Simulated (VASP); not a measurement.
# SmF (P6/mmm) in VASP: a series of runs

SmF is run at these levels: PBE; tasks: relaxation of cell and atoms, single point.

Everything below comes from runs of VASP 6.6.1. Logs are shortened: lines on timing, memory, paths and dates and some standing lists are left out, and cuts for length are marked.

### 1 The cell of the first run

The structure is hexagonal, space group P6/mmm (No. 191). The conventional cell has a = 3.721 Å, b = 3.721 Å, c = 4.468 Å, α = 90.00°, β = 90.00°, γ = 120.00°. Within 3.0 Å of Sm (site symmetry 6/mmm) lie 2 F at 2.23 Å. F (site symmetry 6/mmm) has 2 Sm at 2.23 Å within 3.0 Å.

The cell was generated, and may not be a known phase.

### 2 Relaxation of cell and atoms, PBE

INCAR

```
SYSTEM = SmF
PREC = Accurate
ENCUT = 600
EDIFF = 1E-7
ISMEAR = 0
SIGMA = 0.1
LREAL = .False.
LASPH = .True.
NELM = 200
ALGO = Normal
ISIF = 3
LWAVE = .False.
LCHARG = .False.
GGA = PE
IBRION = 2
NSW = 100
EDIFFG = -0.01
GGA_COMPAT = .False.
NELMIN = 4
LMAXMIX = 6
```

KPOINTS

```
regular mesh
0
Gamma
  18 18 12
  0 0 0
```

POSCAR

```
SmF
1.0
    3.7208114076      0.0000000000      0.0000000000
   -1.8604057038      3.2223172016      0.0000000000
    0.0000000000      0.0000000000      4.4675871640
Sm F
1 1
Direct
    0.0000000000      0.0000000000      0.5000000000
    0.0000000000      0.0000000000      0.0000000000
```

Potentials or basis: VASP PAW PBE potentials, release 64 (Sm_3, F), 4f in core.

Started as:

```console
$ cat potpaw_PBE.64/Sm_3/POTCAR potpaw_PBE.64/F/POTCAR > POTCAR
$ mpirun -np 1 vasp_std > vasp.out
```

OUTCAR:

```text
SYSTEM = SmF
   PREC = Accurate
   ENCUT = 600
   EDIFF = 1E-7
   ISMEAR = 0
   LREAL = .False.
   LASPH = .True.
   NELM = 200
   ISIF = 3
   GGA = PE
   IBRION = 2
   NSW = 100
   EDIFFG = -0.01
   NELMIN = 4

 ion  position               nearest neighbor table
   1  0.000  0.000  0.500-   2 2.23   2 2.23
   2  0.000  0.000  0.000-   1 2.23   1 2.23

  LATTYP: Found a hexagonal cell.
 ALAT       =     3.7208114076
 C/A-ratio  =     1.2007023938

  Lattice vectors:

 A1 = (   3.7208114076,   0.0000000000,   0.0000000000)
 A2 = (  -1.8604057038,   3.2223172016,   0.0000000000)
 A3 = (   0.0000000000,   0.0000000000,   4.4675871640)

Analysis of symmetry for initial positions (statically):
=====================================================================
 Subroutine PRICEL returns:
 Original cell was already a primitive cell.

 Routine SETGRP: Setting up the symmetry group for a
 hexagonal supercell.

 Subroutine GETGRP returns: Found 24 space group operations
 (whereof 24 operations were pure point group operations)
 out of a pool of 24 trial point group operations.

The static configuration has the point symmetry D_6h.

Analysis of symmetry for dynamics (positions and initial velocities):
=====================================================================
 Subroutine PRICEL returns:
 Original cell was already a primitive cell.

 Routine SETGRP: Setting up the symmetry group for a
 hexagonal supercell.

 Subroutine GETGRP returns: Found 24 space group operations
 (whereof 24 operations were pure point group operations)
 out of a pool of 24 trial point group operations.

The dynamic configuration has the point symmetry D_6h.

 Subroutine INISYM returns: Found 24 space group operations
 (whereof 24 operations are pure point group operations),
 and found     1 'primitive' translations

----------------------------------------------------------------------------------------

                                     Primitive cell

  volume of cell :      53.5647

  direct lattice vectors                    reciprocal lattice vectors
     3.720811408  0.000000000  0.000000000     0.268758583  0.155167840  0.000000000
    -1.860405704  3.222317202  0.000000000     0.000000000  0.310335680  0.000000000
     0.000000000  0.000000000  4.467587164     0.000000000  0.000000000  0.223834469

  length of vectors
     3.720811408  3.720811408  4.467587164     0.310335680  0.310335680  0.223834469

  position of ions in fractional coordinates (direct lattice)
     0.000000000  0.000000000  0.500000000
     0.000000000  0.000000000  0.000000000

  ion indices of the primitive-cell ions
   primitive index   ion index
                 1           1
                 2           2

----------------------------------------------------------------------------------------

 KPOINTS: regular mesh

Automatic generation of k-mesh.
 Grid dimensions read from file:
 generate k-points for:   18   18   12

 Generating k-lattice:

  Cartesian coordinates                     Fractional coordinates (reciprocal lattice)
     0.014931032  0.008620436  0.000000000     0.055555556  0.000000000  0.000000000
     0.000000000  0.017240871  0.000000000     0.000000000  0.055555556  0.000000000
     0.000000000  0.000000000  0.018652872     0.000000000  0.000000000  0.083333333

  Length of vectors
     0.017240871  0.017240871  0.018652872

  Shift w.r.t. Gamma in fractional coordinates (k-lattice)
     0.000000000  0.000000000  0.000000000

 Subroutine IBZKPT returns following result:
 ===========================================

 Found    259 irreducible k-points:

 Following reciprocal coordinates:
            Coordinates               Weight
  0.000000  0.000000  0.000000      1.000000
  0.055556 -0.000000  0.000000      6.000000
  0.111111 -0.000000  0.000000      6.000000
  0.166667 -0.000000  0.000000      6.000000
  0.222222 -0.000000  0.000000      6.000000
  0.277778  0.000000  0.000000      6.000000
[... 16 lines left out ...]
  0.333333  0.111111  0.000000     12.000000
  0.388889  0.111111  0.000000     12.000000
 [... further k-points ...]
   k-points           NKPTS =    259   k-points in BZ     NKDIM =    259   number of bands    NBANDS=     13
   number of dos      NEDOS =    301   number of ions     NIONS =      2
   total plane-waves  NPLWV =  32400
   dimension x,y,z NGX =    30 NGY =   30 NGZ =   36
   dimension x,y,z NGXF=    60 NGYF=   60 NGZF=   72
   ions per type =               1   1
   NGX,Y,Z   is equivalent  to a cutoff of  13.40, 13.40, 13.40 a.u.
   NGXF,Y,Z  is equivalent  to a cutoff of  26.81, 26.81, 26.79 a.u.
 SYSTEM =  SmF
   PREC   = accura    normal or accurate (medium, high low for compatibility)
   ISTART =      0    job   : 0-new  1-cont  2-samecut
   ICHARG =      2    charge: 1-file 2-atom 10-const
   ISPIN  =      1    spin polarized calculation?
   LNONCOLLINEAR =      F non collinear calculations
   LSORBIT =      F    spin-orbit coupling
   LASPH  =      T    aspherical Exc in radial PAW
   ENCUT  =  600.0 eV  44.10 Ry    6.64 a.u.   7.43  7.43  8.92*2*pi/ulx,y,z
   NELM   =    200;   NELMIN=  4; NELMDL= -5     # of ELM steps
   EDIFF  = 0.1E-06   stopping-criterion for ELM
   LREAL  =      F    real-space projection
   EDIFFG = -.1E-01   stopping-criterion for IOM
   NSW    =    100    number of steps for IOM
   IBRION =      2    ionic relax: 0-MD 1-quasi-New 2-CG
   NFREE  =      1    steps in history (QN), initial steepest desc. (CG)
   ISIF   =      3    stress and relaxation
   ISYM   =      2    0-nonsym 1-usesym 2-fastsym
   POTIM  = 0.5000    time-step for ionic-motion
   TEBEG  =    0.0;   TEEND  =   0.0 temperature during run
   PSTRESS=    0.0 pullay stress
   NELECT =      18.0000    total number of electrons
   NUPDOWN=      -1.0000    fix difference up-down
   EMIN   =  10.00;   EMAX   =-10.00  energy-range for DOS
   EFERMI =   0.00;   METHOD = LEGACY
   ISMEAR =     0;   SIGMA  =   0.10  broadening in eV -4-tet -1-fermi 0-gaus
   EFERMI_NEDOS =   21; number of points for ismear=-14 and -15
   IALGO  =     38    algorithm
   IMIX   =      4    mixing-type and parameters
     AMIX     =   0.40;   BMIX     =  1.00
     AMIX_MAG =   1.60;   BMIX_MAG =  1.00
  volume/ion in A,a.u.               =      26.78       180.74
  Fermi-wavevector in a.u.,A,eV,Ry     =   1.138167  2.150824 17.625316  1.295424
  Thomas-Fermi vector in A             =   2.274872
   LORBIT       =      0    0 simple, 1 ext, 2 COOP (PROOUT), +10 PAW based schemes
   GGA     = PE    functional components
   LHFCALC =     F    Hartree Fock is set to
   AEXX    =    0.0000 exact exchange contribution
   IVDW    =     0    specifies the selected vdW correction
   LEPSILON=     F    determine dielectric tensor
   LRPA    =     F    only Hartree local field effects (RPA)
 conjugate gradient relaxation of ions
 non-spin polarized calculation
 Gauss-broadening in eV      SIGMA  =   0.10
  energy-cutoff  :      600.00
  volume of cell :       53.56
 maximum number of plane-waves:      1814
 NGX is ok and might be reduce to    30

--------------------------------------- Ionic step        1  -------------------------------------------

 number of electron      18.0000001 magnetization

 Free energy of the ion-electron system (eV)
  ---------------------------------------------------
  ext. energy  EPLUGINS =         0.00000000
  ---------------------------------------------------
  free energy    TOTEN  =       -11.15162832 eV

  energy without entropy =      -11.14727625  energy(sigma->0) =      -11.14945228

------------------------ aborting loop because EDIFF is reached ----------------------------------------

  FORCE on cell =-STRESS in cart. coord.  units (eV):
  Direction    XX          YY          ZZ          XY          YZ          ZX
  --------------------------------------------------------------------------------------
  -------------------------------------------------------------------------------------
  Total        0.2527607      0.2527607      0.5059087      0.0000000     -0.0000000      0.0000000
  in kB        7.5603358      7.5603358     15.1322579      0.0000000     -0.0000000      0.0000000
  external PRESSURE =      10.0843098 kB  Pullay stress =       0.0000000 kB
[... 129 lines left out ...]
  energy  without entropy=      -11.1510102727  energy(sigma->0) =      -11.15321254

--------------------------------------- Ionic step        5  -------------------------------------------

 number of electron      18.0000005 magnetization

 Free energy of the ion-electron system (eV)
  ---------------------------------------------------
  ext. energy  EPLUGINS =         0.00000000
  ---------------------------------------------------
  free energy    TOTEN  =       -11.15571946 eV

  energy without entropy =      -11.15133240  energy(sigma->0) =      -11.15352593

 E-fermi :   2.2717     XC(G=0):  -8.4112

 val. band max:        2.2634116961   @ k =   0.2222   0.2222   0.5000
 cond. band min:       2.2778621658   @ k =   0.3333   0.2778   0.2500
 fundamental gap:      0.0144504698
 Fermi energy:         2.2717387744

 k-point     1 :       0.0000    0.0000    0.0000
  band No.  band energies     occupation
      1     -39.7864      2.00000
      2     -23.0947      2.00000
      3     -19.5024      2.00000
      4     -18.8940      2.00000
      5     -18.8940      2.00000
      6      -4.0248      2.00000
      7      -4.0248      2.00000
      8      -3.9685      2.00000
      9      -1.0483      2.00000
     10       3.4340      0.00000
     11       3.4340      0.00000
     12       5.2640      0.00000
     13       5.5252      0.00000
[... 353 lines left out ...]
 k-point    24 :       0.3889    0.1111    0.0000
  band No.  band energies     occupation
      1     -39.7497      2.00000
      2     -23.0665      2.00000
      3     -19.4423      2.00000
      4     -19.3272      2.00000
      5     -19.0348      2.00000
      6      -4.4579      2.00000
      7      -4.1482      2.00000
      8      -3.9402      2.00000
      9       1.0302      2.00000
     10       2.9069      0.00000
     11       3.5550      0.00000
     12       4.6710      0.00000
     13       6.8716      0.00000

 [... further k-points ...]

------------------------ aborting loop because EDIFF is reached ----------------------------------------

  FORCE on cell =-STRESS in cart. coord.  units (eV):
  Direction    XX          YY          ZZ          XY          YZ          ZX
  --------------------------------------------------------------------------------------
  -------------------------------------------------------------------------------------
  Total       -0.0016228     -0.0016228      0.0006914      0.0000000      0.0000000      0.0000000
  in kB       -0.0471734     -0.0471734      0.0200968      0.0000000      0.0000000      0.0000000
  external PRESSURE =      -0.0247500 kB  Pullay stress =       0.0000000 kB
[... 17 lines left out ...]
  FREE ENERGIE OF THE ION-ELECTRON SYSTEM (eV)
  ---------------------------------------------------
  free  energy   TOTEN  =       -11.1557194637 eV

  energy  without entropy=      -11.1513324013  energy(sigma->0) =      -11.15352593

 reached required accuracy - stopping structural energy minimisation
```

Wall time 8.1 min (1 thread of Intel Xeon Platinum 8259CL at 2.50GHz (Skylake/Cascade Lake), shared host); peak memory 0.38 GiB.

What came out:

```
Free energy                           : -11.1557 eV
Relaxed volume                        : 27.56 Å³/atom
Relaxed cell                          : a = 3.766 Å, b = 3.766 Å, c = 4.487 Å, α = 90.00°, β = 90.00°, γ = 120.00°
Space group after relaxing (to 0.1 Å) : P6/mmm (No. 191)
Energy gained by relaxing             : 2.0 meV/atom
Ionic steps                           : 5
Pressure after relaxing               : 0.0 GPa
Band gap on the k mesh                : zero (bands 9 and 10 overlap by 0.66 eV)
```

The path:
```
step  energy change (eV)  largest force (eV/Å)  pressure (GPa)  volume (Å³)
   1              0.0000                0.0000            1.01        53.56
   2             -0.0003                0.0000           -0.57        54.88
   3             -0.0023                0.0000            0.17        54.24
   4             -0.0038                0.0000            0.07        54.74
   5             -0.0041                0.0000            0.00        55.12
```

Final structure:
```yaml
crystal:
  lattice:
    - [3.76637, 0.00000, 0.00000]
    - [-1.88318, 3.26177, 0.00000]
    - [0.00000, 0.00000, 4.48655]
  atoms:
    - { symbol: Sm, position: [0.00000, 0.00000, 0.50000] }
    - { symbol: F, position: [0.00000, 0.00000, 0.00000] }
```

Levels at points of the mesh, in eV from the Fermi level:
```csv
k point,band 7,band 8,band 9,band 10,band 11,band 12
"(0.00, 0.00, 0.00)",-6.30,-6.24,-3.32,1.16,1.16,2.99
"(0.50, 0.00, 0.00)",-6.39,-6.21,-1.54,0.51,1.89,2.67
"(0.00, 0.00, 0.50)",-6.53,-6.53,-2.82,1.27,1.27,1.36
"(0.50, 0.00, 0.50)",-7.13,-6.65,-1.28,1.12,2.38,3.49
```

Caveat: spin-orbit coupling is left out, which moves the levels of the heavy elements; the 4f electrons are frozen in the core, so they carry no moment and show no levels; the run has no spin polarisation.

### 3 Single point, PBE

This run uses another cell than the first one: it holds 8 atoms, not 2.

INCAR

```
SYSTEM = SmF
PREC = Accurate ; ENCUT = 600
EDIFF = 1E-6 ; ISMEAR = 0
SIGMA = 0.2 ; LREAL = .FALSE.
LASPH = .TRUE. ; NELM = 200
ALGO = Normal ; ISIF = 2
LWAVE = .FALSE. ; LCHARG = .FALSE.
GGA = PE ; NBANDS = 46
GGA_COMPAT = .FALSE. ; LMAXMIX = 6
```

KPOINTS

```
regular mesh
0
G
  6 4 4
  0 0 0
```

POSCAR

```
SmF
1.0
    3.7667139528      0.0000000000      0.0000000000
    0.0000000000      6.5241399438      0.0000000000
    0.0000000000      0.0000000000      8.9296220941
Sm F
4 4
Direct
    0.5000000000      0.5000000000      0.2500000000
    0.5000000000      0.5000000000      0.7500000000
    0.0000000000      1.0000000000      0.2500000000
    0.0000000000      1.0000000000      0.7500000000
    0.0000000000      1.0000000000      0.5000000000
    0.0000000000      0.0000000000      0.0000000000
    0.5000000000      0.5000000000      0.5000000000
    0.5000000000      0.5000000000      0.0000000000
```

Potentials or basis: VASP PAW PBE potentials, release 64 (Sm_3, F), 4f in core.

Started as:

```console
$ cat potpaw_PBE.64/Sm_3/POTCAR potpaw_PBE.64/F/POTCAR > POTCAR
$ mpirun -np 1 vasp_std > vasp.out
```

OUTCAR:

```text
SYSTEM = SmF
   PREC = Accurate
   ENCUT = 600
   EDIFF = 1E-6
   ISMEAR = 0
   LREAL = .FALSE.
   LASPH = .TRUE.
   NELM = 200
   ISIF = 2
   GGA = PE

 ion  position               nearest neighbor table
   1  0.500  0.500  0.250-   7 2.23   8 2.23   3 3.77   3 3.77   3 3.77   3 3.77
   2  0.500  0.500  0.750-   7 2.23   8 2.23   4 3.77   4 3.77   4 3.77   4 3.77
   3  0.000  0.000  0.250-   5 2.23   6 2.23   1 3.77   1 3.77   1 3.77   1 3.77
   4  0.000  0.000  0.750-   5 2.23   6 2.23   2 3.77   2 3.77   2 3.77   2 3.77
   5  0.000  0.000  0.500-   3 2.23   4 2.23
   6  0.000  0.000  0.000-   3 2.23   4 2.23
   7  0.500  0.500  0.500-   1 2.23   2 2.23
   8  0.500  0.500  0.000-   1 2.23   2 2.23

  LATTYP: Found a simple orthorhombic cell.
 ALAT       =     3.7667139528
 B/A-ratio  =     1.7320508076
 C/A-ratio  =     2.3706663702

  Lattice vectors:

 A1 = (   3.7667139528,   0.0000000000,   0.0000000000)
 A2 = (   0.0000000000,   6.5241399438,   0.0000000000)
 A3 = (   0.0000000000,   0.0000000000,   8.9296220941)

Analysis of symmetry for initial positions (statically):
[... 203 lines left out ...]
  band No.  band energies     occupation
      1     -39.7292      2.00000
      2     -39.7180      2.00000
      3     -39.6924      2.00000
      4     -39.6814      2.00000
      5     -23.8241      2.00000
      6     -23.7848      2.00000
[... 1165 lines left out ...]
     45       5.1077      0.00000
     46       5.1077      0.00000

 [... further k-points ...]

------------------------ aborting loop because EDIFF is reached ----------------------------------------

  FORCE on cell =-STRESS in cart. coord.  units (eV):
  Direction    XX          YY          ZZ          XY          YZ          ZX
  --------------------------------------------------------------------------------------
  -------------------------------------------------------------------------------------
  Total       -0.4833884      0.0488876      2.1345573      0.0000000      0.0000000      0.0000000
  in kB       -3.5292936      0.3569361     15.5847349      0.0000000      0.0000000      0.0000000
  external PRESSURE =       4.1374591 kB  Pullay stress =       0.0000000 kB

 VOLUME and BASIS-vectors are now :
 -----------------------------------------------------------------------------
  energy-cutoff  :      600.00
  volume of cell :      219.44
      direct lattice vectors                 reciprocal lattice vectors
     3.766713953  0.000000000  0.000000000     0.265483393  0.000000000  0.000000000
     0.000000000  6.524139944  0.000000000     0.000000000  0.153276908  0.000000000
     0.000000000  0.000000000  8.929622094     0.000000000  0.000000000  0.111986822

 POSITION                                       TOTAL-FORCE (eV/Angst)
 -----------------------------------------------------------------------------------
      1.88336      3.26207      2.23241         0.000000     -0.000000     -0.000000
      1.88336      3.26207      6.69722        -0.000000     -0.000000     -0.000000
      0.00000      0.00000      2.23241         0.000000     -0.000000     -0.000000
      0.00000      0.00000      6.69722        -0.000000     -0.000000      0.000000
      0.00000      0.00000      4.46481         0.000000     -0.000000      0.000000
      0.00000      0.00000      0.00000        -0.000000      0.000000     -0.000000
      1.88336      3.26207      4.46481         0.000000      0.000000      0.000000
      1.88336      3.26207      0.00000        -0.000000     -0.000000     -0.000000
 -----------------------------------------------------------------------------------
    total drift:                                0.000000      0.000000      0.000000

  FREE ENERGIE OF THE ION-ELECTRON SYSTEM (eV)
  ---------------------------------------------------
  free  energy   TOTEN  =       -44.6899506895 eV

  energy  without entropy=      -44.6154540020  energy(sigma->0) =      -44.65270235
```

OSZICAR:

```text
N       E                     dE             d eps       ncg     rms          rms(c)
DAV:   1     0.775705109404E+03    0.77571E+03   -0.38691E+04  3312   0.160E+03
DAV:   2     0.849920606676E+01   -0.76721E+03   -0.74848E+03  3836   0.412E+02
DAV:   3    -0.465539745206E+02   -0.55053E+02   -0.54457E+02  3946   0.111E+02
DAV:   4    -0.476757271025E+02   -0.11218E+01   -0.11130E+01  4100   0.161E+01
DAV:   5    -0.477018869224E+02   -0.26160E-01   -0.26125E-01  3994   0.233E+00    0.137E+01
DAV:   6    -0.446455091169E+02    0.30564E+01   -0.17280E+01  4088   0.160E+01    0.679E+00
DAV:   7    -0.446639786085E+02   -0.18469E-01   -0.71422E-01  3528   0.376E+00    0.396E+00
DAV:   8    -0.446858823358E+02   -0.21904E-01   -0.83707E-02  3734   0.184E+00    0.314E-01
DAV:   9    -0.446893561557E+02   -0.34738E-02   -0.14679E-02  3878   0.479E-01    0.163E-01
DAV:  10    -0.446898882596E+02   -0.53210E-03   -0.29994E-03  3852   0.300E-01    0.270E-02
DAV:  11    -0.446899361564E+02   -0.47897E-04   -0.19030E-04  3844   0.677E-02    0.131E-02
DAV:  12    -0.446899483349E+02   -0.12178E-04   -0.22666E-05  3704   0.214E-02    0.414E-03
DAV:  13    -0.446899507255E+02   -0.23906E-05   -0.70219E-06  3536   0.115E-02    0.404E-03
DAV:  14    -0.446899506895E+02    0.35964E-07   -0.14433E-06  2662   0.579E-03
   1 F= -.44689951E+02 E0= -.44652702E+02  d E =-.744967E-01
```

stdout:

```text
POSCAR found type information on POSCAR SmF
 POSCAR found :  2 types and       8 ions
 scaLAPACK will be used
 LDA part: xc-table for (Slater+PW92), standard interpolation
 POSCAR, INCAR and KPOINTS ok, starting setup
 FFT: planning ... GRIDC
 FFT: planning ... GRID_SOFT
 FFT: planning ... GRID
 WAVECAR not read
 entering main loop
```

Wall time 6.6 min (1 thread of Intel Xeon Platinum 8259CL at 2.50GHz (Skylake/Cascade Lake), shared host); peak memory 0.53 GiB.

What came out:

- Free energy: -44.6900 eV
- Pressure: 0.4 GPa
- Band gap on the k mesh: zero (bands 36 and 37 overlap by 0.22 eV)

Caveat: spin-orbit coupling is left out, which moves the levels of the heavy elements; the 4f electrons are frozen in the core, so they carry no moment and show no levels; the run has no spin polarisation.

The gap in the log of VASP goes by the Fermi energy; the results here count the filled bands.